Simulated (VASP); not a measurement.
# CdS (F-43m) in VASP: a series of runs

Runs on CdS. Level: PBE. Tasks: single point.

All numbers are computed with VASP 6.6.1; they aren't measurements. Logs are shortened: lines on timing, memory, paths and dates and some standing lists are left out, and cuts for length are marked.

### Step 1. The cell of the first run

The structure is cubic, space group F-43m (No. 216). The conventional cell has a = 5.927 Å, b = 5.927 Å, c = 5.927 Å, α = 90.00°, β = 90.00°, γ = 90.00°. Cd (site symmetry -43m) has 4 S at 2.57 Å within 3.4 Å. Within 3.4 Å of S (site symmetry -43m) lie 4 Cd at 2.57 Å.

### Step 2. Single point, PBE

The input, INCAR:

```
PREC = Accurate
ENCUT = 500
EDIFF = 1E-6
ISMEAR = 0
SIGMA = 0.02
LREAL = F
LASPH = T
NELM = 120
ALGO = Normal
ISIF = 2
LWAVE = F
LCHARG = F
GGA = PE
NBANDS = 16
GGA_COMPAT = F
```

The input, KPOINTS:

```
Automatic mesh
0
Gamma
  8 8 8
```

The input, POSCAR:

```
CdS
1.0
    0.0000000000      2.9634018999      2.9634018999
    2.9634018999      0.0000000000      2.9634018999
    2.9634018999      2.9634018999      0.0000000000
Cd S
1 1
Direct
    0.0000000000      0.0000000000      0.0000000000
    0.2500000000      0.2500000000      0.2500000000
```

Potentials or basis: VASP PAW PBE potentials, release 64 (Cd, S).

Started as:

```
$ cat potpaw_PBE.64/Cd/POTCAR potpaw_PBE.64/S/POTCAR > POTCAR
$ mpirun -np 1 vasp_std > vasp.out
```

OUTCAR:

```text
PREC = Accurate
   ENCUT = 500
   EDIFF = 1E-6
   ISMEAR = 0
   LREAL = F
   LASPH = T
   NELM = 120
   ISIF = 2
   GGA = PE

 ion  position               nearest neighbor table
   1  0.000  0.000  0.000-   2 2.57   2 2.57   2 2.57   2 2.57
   2  0.250  0.250  0.250-   1 2.57   1 2.57   1 2.57   1 2.57

  LATTYP: Found a face centered cubic cell.
 ALAT       =     5.9268037998

  Lattice vectors:

 A1 = (   0.0000000000,   2.9634018999,   2.9634018999)
 A2 = (   2.9634018999,   0.0000000000,   2.9634018999)
 A3 = (   2.9634018999,   2.9634018999,   0.0000000000)

Analysis of symmetry for initial positions (statically):
=====================================================================
 Subroutine PRICEL returns:
 Original cell was already a primitive cell.

 Routine SETGRP: Setting up the symmetry group for a
 face centered cubic supercell.

 Subroutine GETGRP returns: Found 24 space group operations
 (whereof 24 operations were pure point group operations)
 out of a pool of 48 trial point group operations.

The static configuration has the point symmetry T_d .

Analysis of symmetry for dynamics (positions and initial velocities):
=====================================================================
 Subroutine PRICEL returns:
 Original cell was already a primitive cell.

 Routine SETGRP: Setting up the symmetry group for a
 face centered cubic supercell.

 Subroutine GETGRP returns: Found 24 space group operations
 (whereof 24 operations were pure point group operations)
 out of a pool of 48 trial point group operations.

The dynamic configuration has the point symmetry T_d .

 Subroutine INISYM returns: Found 24 space group operations
 (whereof 24 operations are pure point group operations),
 and found     1 'primitive' translations

----------------------------------------------------------------------------------------

                                     Primitive cell

  volume of cell :      52.0477

  direct lattice vectors                    reciprocal lattice vectors
     0.000000000  2.963401900  2.963401900    -0.168725005  0.168725005  0.168725005
     2.963401900  0.000000000  2.963401900     0.168725005 -0.168725005  0.168725005
     2.963401900  2.963401900  0.000000000     0.168725005  0.168725005 -0.168725005

  length of vectors
     4.190883158  4.190883158  4.190883158     0.292240281  0.292240281  0.292240281

  position of ions in fractional coordinates (direct lattice)
     0.000000000  0.000000000  0.000000000
     0.250000000  0.250000000  0.250000000

  ion indices of the primitive-cell ions
   primitive index   ion index
                 1           1
                 2           2

----------------------------------------------------------------------------------------

 KPOINTS: Automatic mesh

Automatic generation of k-mesh.
 Grid dimensions read from file:
 generate k-points for:    8    8    8

 Generating k-lattice:

  Cartesian coordinates                     Fractional coordinates (reciprocal lattice)
    -0.021090626  0.021090626  0.021090626     0.125000000  0.000000000  0.000000000
     0.021090626 -0.021090626  0.021090626     0.000000000  0.125000000  0.000000000
     0.021090626  0.021090626 -0.021090626     0.000000000  0.000000000  0.125000000

  Length of vectors
     0.036530035  0.036530035  0.036530035

  Shift w.r.t. Gamma in fractional coordinates (k-lattice)
     0.000000000  0.000000000  0.000000000

 Subroutine IBZKPT returns following result:
 ===========================================

 Found     29 irreducible k-points:

 Following reciprocal coordinates:
            Coordinates               Weight
  0.000000  0.000000  0.000000      1.000000
  0.125000  0.000000  0.000000      8.000000
  0.250000  0.000000  0.000000      8.000000
  0.375000  0.000000  0.000000      8.000000
  0.500000  0.000000  0.000000      4.000000
  0.125000  0.125000  0.000000      6.000000
[... 16 lines left out ...]
  0.500000  0.250000  0.125000     48.000000
 -0.375000  0.250000  0.125000     24.000000
 [... further k-points ...]
   k-points           NKPTS =     29   k-points in BZ     NKDIM =     29   number of bands    NBANDS=     16
   number of dos      NEDOS =    301   number of ions     NIONS =      2
   total plane-waves  NPLWV =  32768
   dimension x,y,z NGX =    32 NGY =   32 NGZ =   32
   dimension x,y,z NGXF=    64 NGYF=   64 NGZF=   64
   ions per type =               1   1
   NGX,Y,Z   is equivalent  to a cutoff of  12.69, 12.69, 12.69 a.u.
   NGXF,Y,Z  is equivalent  to a cutoff of  25.39, 25.39, 25.39 a.u.
 SYSTEM =  unknown system
   PREC   = accura    normal or accurate (medium, high low for compatibility)
   ISTART =      0    job   : 0-new  1-cont  2-samecut
   ICHARG =      2    charge: 1-file 2-atom 10-const
   ISPIN  =      1    spin polarized calculation?
   LNONCOLLINEAR =      F non collinear calculations
   LSORBIT =      F    spin-orbit coupling
   LASPH  =      T    aspherical Exc in radial PAW
   ENCUT  =  500.0 eV  36.75 Ry    6.06 a.u.   7.64  7.64  7.64*2*pi/ulx,y,z
   NELM   =    120;   NELMIN=  2; NELMDL= -5     # of ELM steps
   EDIFF  = 0.1E-05   stopping-criterion for ELM
   LREAL  =      F    real-space projection
   EDIFFG = 0.1E-04   stopping-criterion for IOM
   NSW    =      0    number of steps for IOM
   IBRION =     -1    ionic relax: 0-MD 1-quasi-New 2-CG
   NFREE  =      0    steps in history (QN), initial steepest desc. (CG)
   ISIF   =      2    stress and relaxation
   ISYM   =      2    0-nonsym 1-usesym 2-fastsym
   POTIM  = 0.5000    time-step for ionic-motion
   TEBEG  =    0.0;   TEEND  =   0.0 temperature during run
   PSTRESS=    0.0 pullay stress
   NELECT =      18.0000    total number of electrons
   NUPDOWN=      -1.0000    fix difference up-down
   EMIN   =  10.00;   EMAX   =-10.00  energy-range for DOS
   EFERMI =   0.00;   METHOD = LEGACY
   ISMEAR =     0;   SIGMA  =   0.02  broadening in eV -4-tet -1-fermi 0-gaus
   EFERMI_NEDOS =   21; number of points for ismear=-14 and -15
   IALGO  =     38    algorithm
   IMIX   =      4    mixing-type and parameters
     AMIX     =   0.40;   BMIX     =  1.00
     AMIX_MAG =   1.60;   BMIX_MAG =  1.00
  volume/ion in A,a.u.               =      26.02       175.62
  Fermi-wavevector in a.u.,A,eV,Ry     =   1.149119  2.171521 17.966155  1.320475
  Thomas-Fermi vector in A             =   2.285791
   LORBIT       =      0    0 simple, 1 ext, 2 COOP (PROOUT), +10 PAW based schemes
   GGA     = PE    functional components
   LHFCALC =     F    Hartree Fock is set to
   AEXX    =    0.0000 exact exchange contribution
   IVDW    =     0    specifies the selected vdW correction
   LEPSILON=     F    determine dielectric tensor
   LRPA    =     F    only Hartree local field effects (RPA)
 non-spin polarized calculation
 Gauss-broadening in eV      SIGMA  =   0.02
  energy-cutoff  :      500.00
  volume of cell :       52.05
 maximum number of plane-waves:      1363
   NGX = 15   NGY = 15   NGZ = 15

 number of electron      18.0000001 magnetization

 Free energy of the ion-electron system (eV)
  ---------------------------------------------------
  ext. energy  EPLUGINS =         0.00000000
  ---------------------------------------------------
  free energy    TOTEN  =        -6.14712045 eV

  energy without entropy =       -6.14712045  energy(sigma->0) =       -6.14712045

 E-fermi :   1.0603     XC(G=0):  -8.9274

 val. band max:        0.9166767321   @ k =   0.0000   0.0000   0.0000
 cond. band min:       1.9599417374   @ k =   0.0000   0.0000   0.0000
 fundamental gap:      1.0432650053
 Fermi energy:         1.0603215770

 k-point     1 :       0.0000    0.0000    0.0000
  band No.  band energies     occupation
      1     -11.1712      2.00000
      2      -6.6513      2.00000
      3      -6.6513      2.00000
      4      -6.6513      2.00000
      5      -6.2341      2.00000
      6      -6.2341      2.00000
[... 8 lines left out ...]
     15      12.3221      0.00000
     16      12.3221      0.00000

 k-point     2 :       0.1250    0.0000    0.0000
  band No.  band energies     occupation
      1     -11.1154      2.00000
      2      -6.6315      2.00000
      3      -6.6315      2.00000
      4      -6.5996      2.00000
      5      -6.2349      2.00000
      6      -6.2349      2.00000
[... 8 lines left out ...]
     15      11.7437      0.00000
     16      12.7120      0.00000

 k-point     3 :       0.2500    0.0000    0.0000
  band No.  band energies     occupation
      1     -10.9801      2.00000
      2      -6.5886      2.00000
      3      -6.5886      2.00000
      4      -6.4203      2.00000
      5      -6.2301      2.00000
      6      -6.2301      2.00000
[... 8 lines left out ...]
     15      11.5111      0.00000
     16      12.1291      0.00000

 k-point     4 :       0.3750    0.0000    0.0000
  band No.  band energies     occupation
      1     -10.8449      2.00000
      2      -6.5556      2.00000
      3      -6.5556      2.00000
      4      -6.2128      2.00000
      5      -6.2128      2.00000
      6      -6.1071      2.00000
[... 8 lines left out ...]
     15      12.3292      0.00000
     16      12.3292      0.00000
[... 324 lines left out ...]
 k-point    22 :       0.3750    0.2500    0.1250
  band No.  band energies     occupation
      1     -10.8808      2.00000
      2      -6.5417      2.00000
      3      -6.5194      2.00000
      4      -6.3638      2.00000
      5      -6.2240      2.00000
      6      -6.1777      2.00000
[... 8 lines left out ...]
     15      12.8215      0.00000
     16      14.6129      0.00000

 k-point    23 :       0.5000    0.2500    0.1250
  band No.  band energies     occupation
      1     -10.7745      2.00000
      2      -6.5106      2.00000
      3      -6.4882      2.00000
      4      -6.2869      2.00000
      5      -6.2044      2.00000
      6      -5.9630      2.00000
[... 8 lines left out ...]
     15      13.5279      0.00000
     16      13.8886      0.00000

 k-point    24 :      -0.3750    0.2500    0.1250
  band No.  band energies     occupation
      1     -10.7311      2.00000
      2      -6.5061      2.00000
      3      -6.4737      2.00000
      4      -6.2546      2.00000
      5      -6.2103      2.00000
      6      -5.7944      2.00000
[... 8 lines left out ...]
     15      13.0866      0.00000
     16      13.9294      0.00000

 [... further k-points ...]

------------------------ aborting loop because EDIFF is reached ----------------------------------------

  FORCE on cell =-STRESS in cart. coord.  units (eV):
  Direction    XX          YY          ZZ          XY          YZ          ZX
  --------------------------------------------------------------------------------------
  -------------------------------------------------------------------------------------
  Total        0.0907199      0.0907199      0.0907199     -0.0000000      0.0000000      0.0000000
  in kB        2.7926173      2.7926173      2.7926173     -0.0000000      0.0000000      0.0000000
  external PRESSURE =       2.7926173 kB  Pullay stress =       0.0000000 kB

 VOLUME and BASIS-vectors are now :
 -----------------------------------------------------------------------------
  energy-cutoff  :      500.00
  volume of cell :       52.05
      direct lattice vectors                 reciprocal lattice vectors
     0.000000000  2.963401900  2.963401900    -0.168725005  0.168725005  0.168725005
     2.963401900  0.000000000  2.963401900     0.168725005 -0.168725005  0.168725005
     2.963401900  2.963401900  0.000000000     0.168725005  0.168725005 -0.168725005

 POSITION                                       TOTAL-FORCE (eV/Angst)
 -----------------------------------------------------------------------------------
      0.00000      0.00000      0.00000        -0.000000     -0.000000      0.000000
      1.48170      1.48170      1.48170         0.000000      0.000000      0.000000
 -----------------------------------------------------------------------------------
    total drift:                               -0.000000     -0.000000      0.000000

  FREE ENERGIE OF THE ION-ELECTRON SYSTEM (eV)
  ---------------------------------------------------
  free  energy   TOTEN  =        -6.1471204461 eV

  energy  without entropy=       -6.1471204461  energy(sigma->0) =       -6.14712045
```

It took 7.3 s on 1 thread of Intel Xeon 8481C, shared host; peak memory 0.18 GiB.

Results:

| Property | Result |
| --- | --- |
| Free energy | -6.1471 eV |
| Pressure | 0.3 GPa |
| Band gap on the k mesh | 1.04 eV |

Levels at points of the mesh, in eV from the valence-band top:
```tsv
k point	band 5	band 6	band 7	band 8	band 9	band 10	band 11	band 12	band 13	band 14
(0.00, 0.00, 0.00)	-7.15	-7.15	0.00	0.00	0.00	1.04	6.55	6.55	6.55	11.17
(0.50, 0.00, 0.00)	-7.12	-6.81	-4.12	-0.69	-0.69	2.94	7.01	7.01	7.33	10.94
(0.50, 0.50, 0.00)	-7.08	-6.75	-3.75	-1.72	-1.72	3.63	4.28	9.04	10.49	10.49
```

### Step 3. Single point, PBE

The input, INCAR:

```
SYSTEM = CdS
  PREC = Accurate
  ENCUT = 500
  EDIFF = 1E-6
  ISMEAR = 0
  SIGMA = 0.02
  LREAL = .False.
  LASPH = .True.
  NELM = 120
  ALGO = Normal
  ISIF = 2
  LWAVE = .False.
  LCHARG = .False.
  GGA = PE
  NBANDS = 16
  GGA_COMPAT = .False.
```

The input, KPOINTS:

```
Automatic mesh
0
Gamma
  8 8 8
  0 0 0
```

POSCAR is that of step 2.

Potentials or basis: VASP PAW PBE potentials, release 64 (Cd, S).

Started as:

```
$ cat potpaw_PBE.64/Cd/POTCAR potpaw_PBE.64/S/POTCAR > POTCAR
$ mpirun -np 1 vasp_std > vasp.out
```

OUTCAR:

```text
SYSTEM = CdS
   PREC = Accurate
   ENCUT = 500
   EDIFF = 1E-6
   ISMEAR = 0
   LREAL = .False.
   LASPH = .True.
   NELM = 120
   ISIF = 2
   GGA = PE

 ion  position               nearest neighbor table
   1  0.000  0.000  0.000-   2 2.57   2 2.57   2 2.57   2 2.57
   2  0.250  0.250  0.250-   1 2.57   1 2.57   1 2.57   1 2.57

  LATTYP: Found a face centered cubic cell.
 ALAT       =     5.9268037998

  Lattice vectors:

 A1 = (   0.0000000000,   2.9634018999,   2.9634018999)
[... 641 lines left out ...]

------------------------ aborting loop because EDIFF is reached ----------------------------------------

  FORCE on cell =-STRESS in cart. coord.  units (eV):
  Direction    XX          YY          ZZ          XY          YZ          ZX
  --------------------------------------------------------------------------------------
  -------------------------------------------------------------------------------------
  Total        0.0907199      0.0907199      0.0907199     -0.0000000      0.0000000      0.0000000
  in kB        2.7926173      2.7926173      2.7926173     -0.0000000      0.0000000      0.0000000
  external PRESSURE =       2.7926173 kB  Pullay stress =       0.0000000 kB

 VOLUME and BASIS-vectors are now :
 -----------------------------------------------------------------------------
  energy-cutoff  :      500.00
  volume of cell :       52.05
      direct lattice vectors                 reciprocal lattice vectors
     0.000000000  2.963401900  2.963401900    -0.168725005  0.168725005  0.168725005
     2.963401900  0.000000000  2.963401900     0.168725005 -0.168725005  0.168725005
     2.963401900  2.963401900  0.000000000     0.168725005  0.168725005 -0.168725005

 POSITION                                       TOTAL-FORCE (eV/Angst)
 -----------------------------------------------------------------------------------
      0.00000      0.00000      0.00000        -0.000000     -0.000000      0.000000
      1.48170      1.48170      1.48170         0.000000      0.000000      0.000000
 -----------------------------------------------------------------------------------
    total drift:                               -0.000000     -0.000000      0.000000

  FREE ENERGIE OF THE ION-ELECTRON SYSTEM (eV)
  ---------------------------------------------------
  free  energy   TOTEN  =        -6.1471204461 eV

  energy  without entropy=       -6.1471204461  energy(sigma->0) =       -6.14712045
```

Wall time 30 s (1 thread of Intel Xeon 8481C, shared host); peak memory 0.18 GiB.

What came out:

```yaml
Free_energy: -6.1471 eV
Pressure: 0.3 GPa
Band_gap_on_the_k_mesh: 1.04 eV
```

Levels at points of the mesh, in eV from the valence-band top:
```tsv
k point	band 7	band 8	band 9	band 10	band 11	band 12
(0.00, 0.00, 0.00)	0.00	0.00	0.00	1.04	6.55	6.55
(0.50, 0.00, 0.00)	-4.12	-0.69	-0.69	2.94	7.01	7.01
(0.50, 0.50, 0.00)	-3.75	-1.72	-1.72	3.63	4.28	9.04
```
